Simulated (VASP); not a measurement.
# La (P6_3/mmc) in VASP: notebook, part 2 of 2

VASP 6.6.1.

## (4) Relaxation of cell and atoms, PBEsol

This run uses another cell than the first one, of 37.42 Å³/atom.

The input, INCAR:

```
SYSTEM = La
PREC     = Accurate       ! precision mode
ENCUT    = 600            ! plane-wave cutoff, eV
EDIFF    = 1E-6           ! SCF threshold, eV
ISMEAR   = 0              ! smearing method
SIGMA    = 0.1            ! smearing width, eV
LREAL    = .FALSE.        ! projectors in reciprocal space
LASPH    = .TRUE.         ! aspherical terms in the spheres
NELM     = 60             ! most SCF steps
ALGO     = Normal         ! electronic algorithm
ISIF     = 3              ! what is computed and relaxed
LWAVE    = .FALSE.        ! write WAVECAR
LCHARG   = .FALSE.        ! write CHGCAR
GGA      = PS             ! functional
IBRION   = 2              ! ionic algorithm
NSW      = 80             ! ionic steps
EDIFFG   = -0.01          ! ionic threshold
```

The input, KPOINTS:

```
regular mesh
0
G
  6 6 2
  0 0 0
```

The input, POSCAR:

```
La
1.0
    3.7700000000      0.0000000000      0.0000000000
   -1.8850000000      3.2649157723      0.0000000000
    0.0000000000      0.0000000000     12.1590000000
La
4
Direct
    0.0000000000      0.0000000000      0.0000000000
    0.0000000000      0.0000000000      0.5000000000
    0.3333333333      0.6666666667      0.7500000000
    0.6666666667      0.3333333333      0.2500000000
```

Potentials or basis: VASP PAW PBE potentials, release 64 (La).

On the command line:

```sh
$ cat potpaw_PBE.64/La/POTCAR > POTCAR
$ mpirun -np 1 vasp_std > vasp.out
```

OUTCAR:

```text
SYSTEM = La
   PREC = Accurate
   ENCUT = 600
   EDIFF = 1E-6
   ISMEAR = 0
   LREAL = .FALSE.
   LASPH = .TRUE.
   NELM = 60
   ISIF = 3
   GGA = PS
   IBRION = 2
   NSW = 80
   EDIFFG = -0.01

 ion  position               nearest neighbor table
   1  0.000  0.000  0.000-
   2  0.000  0.000  0.500-
   3  0.333  0.667  0.750-
   4  0.667  0.333  0.250-

  LATTYP: Found a hexagonal cell.
 ALAT       =     3.7700000000
 C/A-ratio  =     3.2251989390

  Lattice vectors:

 A1 = (   3.7700000000,   0.0000000000,   0.0000000000)
 A2 = (  -1.8850000000,   3.2649157723,   0.0000000000)
 A3 = (   0.0000000000,   0.0000000000,  12.1590000000)

Analysis of symmetry for initial positions (statically):
=====================================================================
 Subroutine PRICEL returns:
 Original cell was already a primitive cell.

 Routine SETGRP: Setting up the symmetry group for a
 hexagonal supercell.

 Subroutine GETGRP returns: Found 24 space group operations
 (whereof 12 operations were pure point group operations)
 out of a pool of 24 trial point group operations.

The static configuration has the point symmetry D_3d.
 The point group associated with its full space group is D_6h.

Analysis of symmetry for dynamics (positions and initial velocities):
=====================================================================
 Subroutine PRICEL returns:
 Original cell was already a primitive cell.

 Routine SETGRP: Setting up the symmetry group for a
 hexagonal supercell.

 Subroutine GETGRP returns: Found 24 space group operations
 (whereof 12 operations were pure point group operations)
 out of a pool of 24 trial point group operations.

The dynamic configuration has the point symmetry D_3d.
 The point group associated with its full space group is D_6h.

 Subroutine INISYM returns: Found 24 space group operations
 (whereof 12 operations are pure point group operations),
 and found     1 'primitive' translations

----------------------------------------------------------------------------------------

                                     Primitive cell

  volume of cell :     149.6619

  direct lattice vectors                    reciprocal lattice vectors
     3.770000000  0.000000000  0.000000000     0.265251989  0.153143307  0.000000000
    -1.885000000  3.264915772  0.000000000     0.000000000  0.306286615  0.000000000
     0.000000000  0.000000000 12.159000000     0.000000000  0.000000000  0.082243606

  length of vectors
     3.770000000  3.770000000 12.159000000     0.306286615  0.306286615  0.082243606

  position of ions in fractional coordinates (direct lattice)
     0.000000000  0.000000000  0.000000000
     0.000000000  0.000000000  0.500000000
     0.333333333  0.666666667  0.750000000
     0.666666667  0.333333333  0.250000000

  ion indices of the primitive-cell ions
   primitive index   ion index
                 1           1
                 2           2
                 3           3
                 4           4

----------------------------------------------------------------------------------------

 KPOINTS: regular mesh
[... 30 lines left out ...]
  0.333333  0.166667  0.000000     12.000000
  0.333333  0.333333  0.000000      2.000000
  0.000000  0.000000  0.500000      1.000000
  0.166667  0.000000  0.500000      6.000000
  0.333333  0.000000  0.500000      6.000000
  0.500000  0.000000  0.500000      3.000000
  0.166667  0.166667  0.500000      6.000000
  0.333333  0.166667  0.500000     12.000000
  0.333333  0.333333  0.500000      2.000000
   k-points           NKPTS =     14   k-points in BZ     NKDIM =     14   number of bands    NBANDS=     26
   number of dos      NEDOS =    301   number of ions     NIONS =      4
   total plane-waves  NPLWV =  88200
   dimension x,y,z NGX =    30 NGY =   30 NGZ =   98
   dimension x,y,z NGXF=    60 NGYF=   60 NGZF=  196
   ions per type =               4
   NGX,Y,Z   is equivalent  to a cutoff of  13.23, 13.23, 13.40 a.u.
   NGXF,Y,Z  is equivalent  to a cutoff of  26.46, 26.46, 26.80 a.u.
 SYSTEM =  La
   PREC   = accura    normal or accurate (medium, high low for compatibility)
   ISTART =      0    job   : 0-new  1-cont  2-samecut
   ICHARG =      2    charge: 1-file 2-atom 10-const
   ISPIN  =      1    spin polarized calculation?
   LNONCOLLINEAR =      F non collinear calculations
   LSORBIT =      F    spin-orbit coupling
   LASPH  =      T    aspherical Exc in radial PAW
   ENCUT  =  600.0 eV  44.10 Ry    6.64 a.u.   7.53  7.53 24.28*2*pi/ulx,y,z
   NELM   =     60;   NELMIN=  2; NELMDL= -5     # of ELM steps
   EDIFF  = 0.1E-05   stopping-criterion for ELM
   LREAL  =      F    real-space projection
   EDIFFG = -.1E-01   stopping-criterion for IOM
   NSW    =     80    number of steps for IOM
   IBRION =      2    ionic relax: 0-MD 1-quasi-New 2-CG
   NFREE  =      1    steps in history (QN), initial steepest desc. (CG)
   ISIF   =      3    stress and relaxation
   ISYM   =      2    0-nonsym 1-usesym 2-fastsym
   POTIM  = 0.5000    time-step for ionic-motion
   TEBEG  =    0.0;   TEEND  =   0.0 temperature during run
   PSTRESS=    0.0 pullay stress
   NELECT =      44.0000    total number of electrons
   NUPDOWN=      -1.0000    fix difference up-down
   EMIN   =  10.00;   EMAX   =-10.00  energy-range for DOS
   EFERMI =   0.00;   METHOD = LEGACY
   ISMEAR =     0;   SIGMA  =   0.10  broadening in eV -4-tet -1-fermi 0-gaus
   EFERMI_NEDOS =   21; number of points for ismear=-14 and -15
   IALGO  =     38    algorithm
   IMIX   =      4    mixing-type and parameters
     AMIX     =   0.40;   BMIX     =  1.00
     AMIX_MAG =   1.60;   BMIX_MAG =  1.00
  volume/ion in A,a.u.               =      37.42       252.49
  Fermi-wavevector in a.u.,A,eV,Ry     =   1.088567  2.057094 16.122618  1.184979
  Thomas-Fermi vector in A             =   2.224752
   LORBIT       =      0    0 simple, 1 ext, 2 COOP (PROOUT), +10 PAW based schemes
   GGA     = PS    functional components
   LHFCALC =     F    Hartree Fock is set to
   AEXX    =    0.0000 exact exchange contribution
   IVDW    =     0    specifies the selected vdW correction
   LEPSILON=     F    determine dielectric tensor
   LRPA    =     F    only Hartree local field effects (RPA)
 conjugate gradient relaxation of ions
 non-spin polarized calculation
 Gauss-broadening in eV      SIGMA  =   0.10
  energy-cutoff  :      600.00
  volume of cell :      149.66
 maximum number of plane-waves:      5024
   NGX = 15   NGY = 15   NGZ = 49

--------------------------------------- Ionic step        1  -------------------------------------------

 number of electron      43.9999996 magnetization

 Free energy of the ion-electron system (eV)
  ---------------------------------------------------
  ext. energy  EPLUGINS =         0.00000000
  ---------------------------------------------------
  free energy    TOTEN  =       -21.33019904 eV

  energy without entropy =      -21.30015566  energy(sigma->0) =      -21.31517735

------------------------ aborting loop because EDIFF is reached ----------------------------------------

  FORCE on cell =-STRESS in cart. coord.  units (eV):
  Direction    XX          YY          ZZ          XY          YZ          ZX
  --------------------------------------------------------------------------------------
  -------------------------------------------------------------------------------------
  Total       -1.9352554     -1.9352554     -2.0529032      0.0000000      0.0000000     -0.0000000
  in kB      -20.7175154    -20.7175154    -21.9769721      0.0000000      0.0000000     -0.0000000
  external PRESSURE =     -21.1373343 kB  Pullay stress =       0.0000000 kB
[... 25 lines left out ...]
--------------------------------------- Ionic step        2  -------------------------------------------

 number of electron      44.0000004 magnetization

 E-fermi :   8.4188     XC(G=0):  -9.9523

 val. band max:        8.3777780506   @ k =   0.3333   0.3333   0.5000
 cond. band min:       8.4278188554   @ k =   0.3333   0.3333   0.5000
 fundamental gap:      0.0500408047
 Fermi energy:         8.4187786982

 k-point     1 :       0.0000    0.0000    0.0000
  band No.  band energies     occupation
      1     -24.4029      2.00000
      2     -24.2830      2.00000
      3     -24.2597      2.00000
      4     -24.1340      2.00000
      5      -8.9061      2.00000
      6      -8.1128      2.00000
[... 508 lines left out ...]
--------------------------------------- Ionic step        5  -------------------------------------------

 number of electron      44.0000003 magnetization

 Free energy of the ion-electron system (eV)
  ---------------------------------------------------
  ext. energy  EPLUGINS =         0.00000000
  ---------------------------------------------------
  free energy    TOTEN  =       -21.41351101 eV

  energy without entropy =      -21.38059596  energy(sigma->0) =      -21.39705348

 E-fermi :   8.5577     XC(G=0): -10.0092

 val. band max:        8.5210900646   @ k =   0.3333   0.3333   0.5000
 cond. band min:       8.5783153441   @ k =   0.3333   0.3333   0.5000
 fundamental gap:      0.0572252795
 Fermi energy:         8.5576926935

 k-point     1 :       0.0000    0.0000    0.0000
  band No.  band energies     occupation
      1     -24.2524      2.00000
      2     -24.1248      2.00000
      3     -24.1012      2.00000
      4     -23.9672      2.00000
      5      -8.7898      2.00000
      6      -7.9650      2.00000
[... 426 lines left out ...]
  FREE ENERGIE OF THE ION-ELECTRON SYSTEM (eV)
  ---------------------------------------------------
  free  energy   TOTEN  =       -21.4135110092 eV

  energy  without entropy=      -21.3805959584  energy(sigma->0) =      -21.39705348

 reached required accuracy - stopping structural energy minimisation
```

It took 5.8 min on 1 thread of AMD EPYC 7R13 (Zen 3), shared host; peak memory 0.29 GiB.

What came out:

| Item | Value |
| --- | --- |
| Free energy | -21.4135 eV |
| Relaxed volume | 34.34 Å³/atom |
| Relaxed cell | a = 3.668 Å, b = 3.668 Å, c = 11.790 Å, α = 90.00°, β = 90.00°, γ = 120.00° |
| Space group after relaxing (to 0.1 Å) | P6_3/mmc (No. 194) |
| Energy gained by relaxing | 20.8 meV/atom |
| Ionic steps | 5 |
| Pressure after relaxing | 0.0 GPa |
| Band gap on the k mesh | zero (bands 22 and 23 overlap by 1.01 eV) |

Step by step:
| step | energy change (eV) | largest force (eV/Å) | pressure (GPa) | volume (Å³) |
| --- | --- | --- | --- | --- |
| 1 | 0.0000 | 0.0000 | -2.11 | 149.66 |
| 2 | -0.0814 | 0.0000 | -0.32 | 139.22 |
| 3 | -0.0832 | 0.0000 | -0.02 | 137.59 |
| 4 | -0.0832 | 0.0000 | 0.03 | 137.36 |
| 5 | -0.0833 | 0.0000 | 0.02 | 137.35 |

Final structure:
```xyz
4
Lattice="3.6678 0.0000 0.0000 -1.8339 3.1764 0.0000 0.0000 0.0000 11.7898" Properties=species:S:1:pos:R:3 pbc="T T T"
La    0.0000    0.0000   11.7898
La    0.0000    0.0000    5.8949
La    0.0000    2.1176    8.8424
La    1.8339    1.0588    2.9475
```

Caveat: the PAW data sets were made with another functional, which shifts forces and pressure a little; spin-orbit coupling is left out, which moves the levels of the heavy elements.

## (5) Relaxation of cell and atoms, RPBE

This run uses another cell than the first one, of 37.42 Å³/atom.

The input, INCAR:

```
PREC = Accurate ; ENCUT = 600
EDIFF = 1E-6 ; ISMEAR = 0
SIGMA = 0.1 ; LREAL = F
LASPH = T ; NELM = 60
ALGO = Normal ; ISIF = 3
LWAVE = F ; LCHARG = F
GGA = RP ; IBRION = 2
NSW = 80 ; EDIFFG = -0.01
```

The input, KPOINTS:

```
regular mesh
0
Gamma
  6 6 2
```

POSCAR is that of step 4.

On the command line:

```sh
$ cat potpaw_PBE.64/La/POTCAR > POTCAR
$ mpirun -np 1 vasp_std > vasp.out
```

It took 3.8 min on 1 thread of AMD EPYC 7R13 (Zen 3), shared host; peak memory 0.3 GiB.

Results (log left out):

- Free energy: -18.2445 eV
- Relaxed volume: 39.33 Å³/atom
- Relaxed cell: a = 3.835 Å, b = 3.835 Å, c = 12.350 Å, α = 90.00°, β = 90.00°, γ = 120.00°
- Space group after relaxing (to 0.1 Å): P6_3/mmc (No. 194)
- Energy gained by relaxing: 7.6 meV/atom
- Ionic steps: 3
- Pressure after relaxing: 0.0 GPa
- Band gap on the k mesh: zero (bands 22 and 23 overlap by 0.98 eV)

Step by step:
| step | energy change (eV) | largest force (eV/Å) | pressure (GPa) | volume (Å³) |
| --- | --- | --- | --- | --- |
| 1 | 0.0000 | 0.0000 | 1.29 | 149.66 |
| 2 | -0.0298 | 0.0000 | 0.16 | 156.30 |
| 3 | -0.0303 | 0.0000 | 0.01 | 157.33 |

Final structure:
```cif
data_structure
_symmetry_space_group_name_H-M 'P 1'
_symmetry_Int_Tables_number 1
_cell_length_a 3.8353
_cell_length_b 3.8353
_cell_length_c 12.3501
_cell_angle_alpha 90.000
_cell_angle_beta 90.000
_cell_angle_gamma 120.000
_cell_volume 157.33
loop_
_atom_site_label
_atom_site_type_symbol
_atom_site_fract_x
_atom_site_fract_y
_atom_site_fract_z
_atom_site_occupancy
La1 La 0.00000 0.00000 0.00000 1
La2 La 0.00000 0.00000 0.50000 1
La3 La 0.33333 0.66667 0.75000 1
La4 La 0.66667 0.33333 0.25000 1
```

Levels at points of the mesh, in eV from the Fermi level:
| k point | band 18 | band 19 | band 20 | band 21 | band 22 | band 23 | band 24 | band 25 | band 26 |
| --- | --- | --- | --- | --- | --- | --- | --- | --- | --- |
| (0.00, 0.00, 0.00) | -1.93 | -1.92 | -1.67 | 0.45 | 0.57 | 1.21 | 1.23 | 1.24 | 1.30 |
| (0.50, 0.00, 0.00) | -1.72 | -1.42 | -1.00 | -0.60 | -0.30 | -0.20 | 0.41 | 0.83 | 1.18 |
| (0.00, 0.00, 0.50) | -2.79 | -1.63 | -1.63 | 0.78 | 0.78 | 1.09 | 1.09 | 1.29 | 1.29 |
| (0.50, 0.00, 0.50) | -1.52 | -1.34 | -1.34 | -0.96 | -0.96 | 0.63 | 0.63 | 1.14 | 1.14 |

Caveat: the PAW data sets were made with another functional, which shifts forces and pressure a little; spin-orbit coupling is left out, which moves the levels of the heavy elements.

## (6) Overview

```csv
task,level,cell,cutoff (eV),gap on the mesh (eV),pressure (GPa),relaxed volume (Å³/atom)
single point,PBEsol,"a = 3.666, b = 3.666, c = 11.775 Å, angles 90.0, 90.0, 120.0°, 4 atoms",520,none,0.1,-
single point,RPBE,"a = 3.832, b = 3.832, c = 12.347 Å, angles 90.0, 90.0, 120.0°, 4 atoms",520,none,0.0,-
relaxation of cell and atoms,PBEsol,"relaxed from a = 3.770, b = 3.770, c = 12.159 Å, angles 90.0, 90.0, 120.0°, 4 atoms",600,none,0.0,34.34
relaxation of cell and atoms,RPBE,"relaxed from a = 3.770, b = 3.770, c = 12.159 Å, angles 90.0, 90.0, 120.0°, 4 atoms",600,none,0.0,39.33
```

Alike in all rows: potentials or basis VASP PAW PBE potentials, release 64 (La); no spin polarisation; k mesh 6 × 6 × 2; smearing gaussian 0.1 eV.

Caveats: the PAW data sets were made with another functional, which shifts forces and pressure a little; spin-orbit coupling is left out, which moves the levels of the heavy elements.

Absolute energies hang on the potentials; compare differences alone.

The gap in the log of VASP goes by the Fermi energy; the results here count the filled bands.